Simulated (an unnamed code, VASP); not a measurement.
**Ta4H3: VASP beside the unnamed code**

```
CELL_PARAMETERS angstrom
4.58901 0.00000 0.00000
-2.29451 3.97420 0.00000
0.00000 0.00000 6.35260
ATOMIC_POSITIONS crystal
Ta 0.33333 0.66667 0.72190
Ta 0.66667 0.33333 0.72190
Ta 0.66667 0.33333 0.27810
Ta 0.33333 0.66667 0.27810
H 0.00000 0.00000 0.00000
H 0.33333 0.66667 0.00000
H 0.66667 0.33333 0.00000
```

Alike in both runs: functional PBE; k mesh 5 × 5 × 3; occupations gaussian, width 0.2 eV; no spin polarisation.

The unnamed code relaxed the structure, and its values are those at the end. VASP's run is a single point on that final structure, the one shown.

|  | VASP | unnamed code |
| --- | --- | --- |
| version | VASP 6.6.1 | unnamed code |
| potentials or method | VASP PAW PBE potentials, release 64 (Ta_pv, H) | scalar-relativistic, plane waves, PAW |
| plane-wave cutoff (eV) | 500 | 420 |
| valence electrons in the cell | 47 | 55 |

The unnamed code gave:

- gap on the k mesh at the Fermi level (eV): none
- pressure (GPa): 0.2
- rms of the force components (eV/Å): 0.001

Problem. Estimate VASP's values.

Solution. gap on the k mesh at the Fermi level (eV): none; pressure (GPa): 0.2; rms of the force components (eV/Å): 0.005.

A gap of «none» marks a metal or a gap that the smearing closes. VASP's potentials hold 47 valence electrons a cell and the unnamed code's 55, so a difference there can come from the potentials and not from the codes.

Neither program's run includes spin-orbit coupling.

Cost of the runs:

- unnamed code: 11 s of wall time on 1 thread of an Intel Xeon Platinum 8488C (Sapphire Rapids), started by `dft run input.yaml --threads 1 --pin off --max-ram 2560MiB --backend cpu --events-out ev --progress --plain --runs-dir out`.

Each run was timed once on a shared host, so it is rough. The unnamed code's time covers its whole relaxation, of 6 steps. The unnamed code was a development build. These times show the scale of the cost.
